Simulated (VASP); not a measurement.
# AlGa3N4 (P-4m2) in VASP: further runs

The runs below take AlGa3N4 through single point, with PBE, r2SCAN.

All numbers are computed with VASP 6.6.1; they aren't measurements. Logs are shortened: lines on timing, memory, paths and dates and some standing lists are left out, and cuts for length are marked.

## 1. The cell of the first run

Symmetry: P-4m2, No. 115, tetragonal system. Conventional cell: a = 3.160 Å, b = 3.160 Å, c = 8.919 Å, α = 90.00°, β = 90.00°, γ = 90.00°. Within 2.5 Å of Al (site symmetry -4m2) lie 4 N at 1.90 Å. N (site symmetry 2mm) has 2 Al at 1.90 Å and 2 Ga at 1.95 Å within 2.5 Å. Within 2.6 Å of N (site symmetry 2mm) lie 4 Ga at 1.94 Å. Ga (site symmetry 2mm) has 4 N at 1.94 to 1.95 Å within 2.6 Å. Within 2.6 Å of Ga (site symmetry -4m2) lie 4 N at 1.94 Å.

## 2. Single point, PBE

The input, INCAR:

```
ALGO     = Normal         # electronic algorithm
EDIFF    = 1E-6           # SCF threshold, eV
ENCUT    = 600            # plane-wave cutoff, eV
GGA      = PE             # functional
GGA_COMPAT= F            
ISIF     = 2              # what is computed and relaxed
ISMEAR   = -1             # smearing method
LASPH    = T              # aspherical terms in the spheres
LCHARG   = F              # write CHGCAR
LREAL    = F              # projectors in reciprocal space
LWAVE    = F              # write WAVECAR
NBANDS   = 41             # bands
NELM     = 120            # most SCF steps
PREC     = Accurate       # precision mode
SIGMA    = 0.02           # smearing width, eV
```

The input, KPOINTS:

```
k-points
0
Gamma
  8 8 4
```

The input, POSCAR:

```
AlGa3N4
1.0
    3.1598455348      0.0000000000      0.0000000000
    0.0000000000      3.1598455348      0.0000000000
    0.0000000000      0.0000000000      8.9185800620
Al N Ga
1 4 3
Direct
    0.0000000000      0.0000000000      0.0000000000
    0.0000000000      0.5000000000      0.1176249734
    0.5000000000      0.0000000000      0.3730883803
    0.0000000000      0.5000000000      0.6269116197
    0.5000000000      0.0000000000      0.8823750266
    0.5000000000      0.5000000000      0.2459069663
    0.0000000000      0.0000000000      0.5000000000
    0.5000000000      0.5000000000      0.7540930337
```

Potentials or basis: VASP PAW PBE potentials, release 64 (Al, N, Ga_d).

Launch:

```sh
cat potpaw_PBE.64/Al/POTCAR potpaw_PBE.64/N/POTCAR potpaw_PBE.64/Ga_d/POTCAR > POTCAR
mpirun -np 1 vasp_std > vasp.out
```

OUTCAR:

```text
EDIFF = 1E-6
   ENCUT = 600
   GGA = PE
   ISIF = 2
   ISMEAR = -1
   LASPH = T
   LREAL = F
   NELM = 120
   PREC = Accurate

 ion  position               nearest neighbor table
   1  0.000  0.000  0.000-   2 1.90   5 1.90   2 1.90   5 1.90   6 3.13   6 3.13   8 3.13   8 3.13
                             6 3.13   8 3.13   6 3.13   8 3.13
   2  0.000  0.500  0.118-   1 1.90   1 1.90   6 1.95   6 1.95
   3  0.500  0.000  0.373-   7 1.94   7 1.94   6 1.94   6 1.94
   4  0.000  0.500  0.627-   7 1.94   7 1.94   8 1.94   8 1.94
   5  0.500  0.000  0.882-   1 1.90   1 1.90   8 1.95   8 1.95
   6  0.500  0.500  0.246-   3 1.94   3 1.94   2 1.95   2 1.95   1 3.13   1 3.13   1 3.13   1 3.13

   7  0.000  0.000  0.500-   3 1.94   4 1.94   4 1.94   3 1.94
   8  0.500  0.500  0.754-   4 1.94   4 1.94   5 1.95   5 1.95   1 3.13   1 3.13   1 3.13   1 3.13

  LATTYP: Found a simple tetragonal cell.
 ALAT       =     3.1598455348
 C/A-ratio  =     2.8224734291

  Lattice vectors:

 A1 = (   3.1598455348,   0.0000000000,   0.0000000000)
 A2 = (   0.0000000000,   3.1598455348,   0.0000000000)
 A3 = (   0.0000000000,   0.0000000000,   8.9185800620)

Analysis of symmetry for initial positions (statically):
=====================================================================
 Subroutine PRICEL returns:
 Original cell was already a primitive cell.

 Routine SETGRP: Setting up the symmetry group for a
 simple tetragonal supercell.

 Subroutine GETGRP returns: Found  8 space group operations
 (whereof  8 operations were pure point group operations)
 out of a pool of 16 trial point group operations.

The static configuration has the point symmetry D_2d.

Analysis of symmetry for dynamics (positions and initial velocities):
=====================================================================
 Subroutine PRICEL returns:
 Original cell was already a primitive cell.

 Routine SETGRP: Setting up the symmetry group for a
 simple tetragonal supercell.

 Subroutine GETGRP returns: Found  8 space group operations
 (whereof  8 operations were pure point group operations)
 out of a pool of 16 trial point group operations.

The dynamic configuration has the point symmetry D_2d.

 Subroutine INISYM returns: Found  8 space group operations
 (whereof  8 operations are pure point group operations),
 and found     1 'primitive' translations

----------------------------------------------------------------------------------------

                                     Primitive cell

  volume of cell :      89.0487

  direct lattice vectors                    reciprocal lattice vectors
     3.159845535  0.000000000  0.000000000     0.316471166  0.000000000  0.000000000
     0.000000000  3.159845535  0.000000000     0.000000000  0.316471166  0.000000000
     0.000000000  0.000000000  8.918580062     0.000000000  0.000000000  0.112125472

  length of vectors
     3.159845535  3.159845535  8.918580062     0.316471166  0.316471166  0.112125472

  position of ions in fractional coordinates (direct lattice)
     0.000000000  0.000000000  0.000000000
     0.000000000  0.500000000  0.117624973
     0.500000000  0.000000000  0.373088380
     0.000000000  0.500000000  0.626911620
     0.500000000  0.000000000  0.882375027
     0.500000000  0.500000000  0.245906966
     0.000000000  0.000000000  0.500000000
     0.500000000  0.500000000  0.754093034

  ion indices of the primitive-cell ions
   primitive index   ion index
                 1           1
                 2           2
                 3           3
                 4           4
                 5           5
                 6           6
                 7           7
                 8           8

----------------------------------------------------------------------------------------

 KPOINTS: k-points

Automatic generation of k-mesh.
 Grid dimensions read from file:
 generate k-points for:    8    8    4

 Generating k-lattice:

  Cartesian coordinates                     Fractional coordinates (reciprocal lattice)
     0.039558896  0.000000000  0.000000000     0.125000000  0.000000000  0.000000000
     0.000000000  0.039558896  0.000000000     0.000000000  0.125000000  0.000000000
     0.000000000  0.000000000  0.028031368     0.000000000  0.000000000  0.250000000

  Length of vectors
     0.039558896  0.039558896  0.028031368

  Shift w.r.t. Gamma in fractional coordinates (k-lattice)
     0.000000000  0.000000000  0.000000000

 Subroutine IBZKPT returns following result:
 ===========================================

 Found     45 irreducible k-points:

 Following reciprocal coordinates:
            Coordinates               Weight
  0.000000  0.000000  0.000000      1.000000
  0.125000  0.000000  0.000000      4.000000
  0.250000  0.000000  0.000000      4.000000
  0.375000  0.000000  0.000000      4.000000
  0.500000  0.000000  0.000000      2.000000
  0.125000  0.125000  0.000000      4.000000
[... 16 lines left out ...]
  0.375000  0.125000  0.250000     16.000000
  0.500000  0.125000  0.250000      8.000000
 [... further k-points ...]
   k-points           NKPTS =     45   k-points in BZ     NKDIM =     45   number of bands    NBANDS=     41
   number of dos      NEDOS =    301   number of ions     NIONS =      8
   total plane-waves  NPLWV =  56448
   dimension x,y,z NGX =    28 NGY =   28 NGZ =   72
   dimension x,y,z NGXF=    56 NGYF=   56 NGZF=  144
   ions per type =               1   4   3
   NGX,Y,Z   is equivalent  to a cutoff of  14.73, 14.73, 13.42 a.u.
   NGXF,Y,Z  is equivalent  to a cutoff of  29.46, 29.46, 26.84 a.u.
 SYSTEM =  unknown system
   PREC   = accura    normal or accurate (medium, high low for compatibility)
   ISTART =      0    job   : 0-new  1-cont  2-samecut
   ICHARG =      2    charge: 1-file 2-atom 10-const
   ISPIN  =      1    spin polarized calculation?
   LNONCOLLINEAR =      F non collinear calculations
   LSORBIT =      F    spin-orbit coupling
   LASPH  =      T    aspherical Exc in radial PAW
   ENCUT  =  600.0 eV  44.10 Ry    6.64 a.u.   6.31  6.31 17.81*2*pi/ulx,y,z
   NELM   =    120;   NELMIN=  2; NELMDL= -5     # of ELM steps
   EDIFF  = 0.1E-05   stopping-criterion for ELM
   LREAL  =      F    real-space projection
   EDIFFG = 0.1E-04   stopping-criterion for IOM
   NSW    =      0    number of steps for IOM
   IBRION =     -1    ionic relax: 0-MD 1-quasi-New 2-CG
   NFREE  =      0    steps in history (QN), initial steepest desc. (CG)
   ISIF   =      2    stress and relaxation
   ISYM   =      2    0-nonsym 1-usesym 2-fastsym
   POTIM  = 0.5000    time-step for ionic-motion
   TEBEG  =    0.0;   TEEND  =   0.0 temperature during run
   PSTRESS=    0.0 pullay stress
   NELECT =      62.0000    total number of electrons
   NUPDOWN=      -1.0000    fix difference up-down
   EMIN   =  10.00;   EMAX   =-10.00  energy-range for DOS
   EFERMI =   0.00;   METHOD = LEGACY
   ISMEAR =    -1;   SIGMA  =   0.02  broadening in eV -4-tet -1-fermi 0-gaus
   EFERMI_NEDOS =   21; number of points for ismear=-14 and -15
   IALGO  =     38    algorithm
   IMIX   =      4    mixing-type and parameters
     AMIX     =   0.40;   BMIX     =  1.00
     AMIX_MAG =   1.60;   BMIX_MAG =  1.00
  volume/ion in A,a.u.               =      11.13        75.12
  Fermi-wavevector in a.u.,A,eV,Ry     =   1.450985  2.741964 28.645127  2.105357
  Thomas-Fermi vector in A             =   2.568534
   LORBIT       =      0    0 simple, 1 ext, 2 COOP (PROOUT), +10 PAW based schemes
   GGA     = PE    functional components
   LHFCALC =     F    Hartree Fock is set to
   AEXX    =    0.0000 exact exchange contribution
   IVDW    =     0    specifies the selected vdW correction
   LEPSILON=     F    determine dielectric tensor
   LRPA    =     F    only Hartree local field effects (RPA)
 non-spin polarized calculation
  energy-cutoff  :      600.00
  volume of cell :       89.05
 maximum number of plane-waves:      3008
 NGX is ok and might be reduce to    28
   NGX = 13   NGY = 13   NGZ = 35

 number of electron      62.0000021 magnetization

 Free energy of the ion-electron system (eV)
  ---------------------------------------------------
  ext. energy  EPLUGINS =         0.00000000
  ---------------------------------------------------
  free energy    TOTEN  =       -51.24339694 eV

  energy without entropy =      -51.24339694  energy(sigma->0) =      -51.24339694

 E-fermi :   5.9711     XC(G=0): -11.5247

 val. band max:        5.5339220798   @ k =   0.0000   0.0000   0.0000
 cond. band min:       7.7966204413   @ k =   0.0000   0.0000   0.0000
 fundamental gap:      2.2626983615
 Fermi energy:         5.9710638801

 k-point     1 :       0.0000    0.0000    0.0000
  band No.  band energies     occupation
      1     -10.2661      2.00000
      2      -9.5125      2.00000
      3      -9.5001      2.00000
      4      -8.8139      2.00000
      5      -7.7290      2.00000
      6      -7.7290      2.00000
[... 33 lines left out ...]
     40      16.2649      0.00000
     41      16.4703      0.00000

 k-point     2 :       0.1250    0.0000    0.0000
  band No.  band energies     occupation
      1     -10.1453      2.00000
      2      -9.4661      2.00000
      3      -9.4575      2.00000
      4      -8.7992      2.00000
      5      -7.7211      2.00000
      6      -7.7096      2.00000
[... 33 lines left out ...]
     40      16.1208      0.00000
     41      16.4812      0.00000

 k-point     3 :       0.2500    0.0000    0.0000
  band No.  band energies     occupation
      1      -9.8415      2.00000
      2      -9.3988      2.00000
      3      -9.3219      2.00000
      4      -8.7781      2.00000
      5      -7.7050      2.00000
      6      -7.7003      2.00000
[... 33 lines left out ...]
     40      15.6892      0.00000
     41      16.1735      0.00000

 k-point     4 :       0.3750    0.0000    0.0000
  band No.  band energies     occupation
      1      -9.5410      2.00000
      2      -9.3656      2.00000
      3      -9.1379      2.00000
      4      -8.7898      2.00000
      5      -7.6960      2.00000
      6      -7.6767      2.00000
[... 825 lines left out ...]
     40      15.4940      0.00000
     41      15.8109      0.00000

 k-point    23 :       0.3750    0.1250    0.2500
  band No.  band energies     occupation
      1      -9.4828      2.00000
      2      -9.3455      2.00000
      3      -9.0826      2.00000
      4      -8.7651      2.00000
      5      -7.6717      2.00000
      6      -7.6665      2.00000
[... 33 lines left out ...]
     40      15.6563      0.00000
     41      15.8459      0.00000

 k-point    24 :       0.5000    0.1250    0.2500
  band No.  band energies     occupation
      1      -9.3667      2.00000
      2      -9.3652      2.00000
      3      -8.9695      2.00000
      4      -8.7903      2.00000
      5      -7.6691      2.00000
      6      -7.6616      2.00000
[... 33 lines left out ...]
     40      15.4376      0.00000
     41      15.5887      0.00000

 [... further k-points ...]

------------------------ aborting loop because EDIFF is reached ----------------------------------------

  FORCE on cell =-STRESS in cart. coord.  units (eV):
  Direction    XX          YY          ZZ          XY          YZ          ZX
  --------------------------------------------------------------------------------------
  -------------------------------------------------------------------------------------
  Total        3.1375367      3.1375367      3.1244520      0.0000000      0.0000000     -0.0000000
  in kB       56.4510436     56.4510436     56.2156208      0.0000000      0.0000000     -0.0000000
  external PRESSURE =      56.3725693 kB  Pullay stress =       0.0000000 kB

 VOLUME and BASIS-vectors are now :
 -----------------------------------------------------------------------------
  energy-cutoff  :      600.00
  volume of cell :       89.05
      direct lattice vectors                 reciprocal lattice vectors
     3.159845535  0.000000000  0.000000000     0.316471166  0.000000000  0.000000000
     0.000000000  3.159845535  0.000000000     0.000000000  0.316471166  0.000000000
     0.000000000  0.000000000  8.918580062     0.000000000  0.000000000  0.112125472

 POSITION                                       TOTAL-FORCE (eV/Angst)
 -----------------------------------------------------------------------------------
      0.00000      0.00000      0.00000         0.000000      0.000000      0.000000
      0.00000      1.57992      1.04905         0.000000      0.000000     -0.107336
      1.57992      0.00000      3.32742         0.000000      0.000000      0.002375
      0.00000      1.57992      5.59116        -0.000000      0.000000     -0.002375
      1.57992      0.00000      7.86953         0.000000      0.000000      0.107336
      1.57992      1.57992      2.19314         0.000000     -0.000000     -0.022622
      0.00000      0.00000      4.45929         0.000000      0.000000      0.000000
      1.57992      1.57992      6.72544         0.000000     -0.000000      0.022622
 -----------------------------------------------------------------------------------
    total drift:                                0.000000      0.000000      0.000000

  FREE ENERGIE OF THE ION-ELECTRON SYSTEM (eV)
  ---------------------------------------------------
  free  energy   TOTEN  =       -51.2433969376 eV

  energy  without entropy=      -51.2433969376  energy(sigma->0) =      -51.24339694
```

Run time: 2.1 min. Hardware: 1 thread of Oxide Virtual Turin-like, shared host; peak memory 0.29 GiB.

Results:

- Free energy: -51.2434 eV
- Pressure: 5.6 GPa
- Largest force: 0.107 eV/Å
- Band gap on the k mesh: 2.26 eV

Forces in eV/Å, atoms in the order of the input:
```
Al   0.000  0.000  0.000
N    0.000  0.000 -0.107
N    0.000  0.000  0.002
N    0.000  0.000 -0.002
N    0.000  0.000  0.107
Ga   0.000  0.000 -0.023
Ga   0.000  0.000  0.000
Ga   0.000  0.000  0.023
```

Caveat: the cell stands under pressure.

## 3. Single point, PBE

This run uses another cell than the first one, of 11.48 Å³/atom.

The input, INCAR:

```
SYSTEM = AlGa3N4
PREC = Accurate
ENCUT = 600
EDIFF = 1E-6
ISMEAR = -1
SIGMA = 0.02
LREAL = .False.
LASPH = .True.
NELM = 120
ALGO = Normal
ISIF = 2
LWAVE = .False.
LCHARG = .True.
GGA = PE
LELF = .True.
LVHAR = .True.
NBANDS = 41
GGA_COMPAT = .False.
```

The input, KPOINTS:

```
Automatic mesh
0
Gamma
  8 8 4
  0 0 0
```

The input, POSCAR:

```
AlGa3N4
1.0
    3.1927632799      0.0000000000      0.0000000000
    0.0000000000      3.1927632799      0.0000000000
    0.0000000000      0.0000000000      9.0079082358
Al N Ga
1 4 3
Direct
    0.0000000000      0.0000000000      0.0000000000
    0.0000000000      0.5000000000      0.1170022947
    0.5000000000      0.0000000000      0.3728840216
    0.0000000000      0.5000000000      0.6271159784
    0.5000000000      0.0000000000      0.8829977053
    0.5000000000      0.5000000000      0.2454709276
    0.0000000000      0.0000000000      0.5000000000
    0.5000000000      0.5000000000      0.7545290724
```

Potentials or basis: VASP PAW PBE potentials, release 64 (Al, N, Ga_d).

Launch:

```sh
cat potpaw_PBE.64/Al/POTCAR potpaw_PBE.64/N/POTCAR potpaw_PBE.64/Ga_d/POTCAR > POTCAR
mpirun -np 1 vasp_std > vasp.out
```

It took 2.9 min on 1 thread of Oxide Virtual Turin-like, shared host; peak memory 0.3 GiB.

Results (log left out):

| Item | Value |
| --- | --- |
| Free energy | -51.2946 eV |
| Pressure | -0.1 GPa |
| Largest force | 0.026 eV/Å |
| Band gap on the k mesh | 2.05 eV |

Forces in eV/Å, atoms in the order of the input:
```
Al   0.000  0.000  0.000
N    0.000  0.000 -0.026
N    0.000  0.000 -0.001
N    0.000  0.000  0.001
N    0.000  0.000  0.026
Ga   0.000  0.000  0.004
Ga   0.000  0.000  0.000
Ga   0.000  0.000 -0.004
```

Levels at points of the mesh, in eV from the valence-band top:
```csv
k point,band 27,band 28,band 29,band 30,band 31,band 32,band 33,band 34,band 35,band 36
"(0.00, 0.00, 0.00)",-1.23,-1.23,-0.10,0.00,0.00,2.05,3.39,4.80,4.86,6.84
"(0.50, 0.00, 0.00)",-0.92,-0.87,-0.78,-0.77,-0.75,4.69,5.14,6.53,7.15,7.51
"(0.50, 0.50, 0.00)",-3.35,-2.44,-2.42,-2.41,-2.41,3.30,3.30,6.15,6.15,6.32
"(0.00, 0.00, 0.50)",-1.16,-0.61,-0.61,-0.28,-0.28,3.19,3.69,4.06,4.08,6.98
"(0.50, 0.00, 0.50)",-1.68,-1.22,-0.85,-0.77,-0.77,5.44,5.49,5.62,6.85,7.69
"(0.50, 0.50, 0.50)",-2.93,-2.86,-2.83,-2.82,-2.82,4.37,4.37,4.69,4.69,7.08
```

(Part 1 of 2 ends here.)
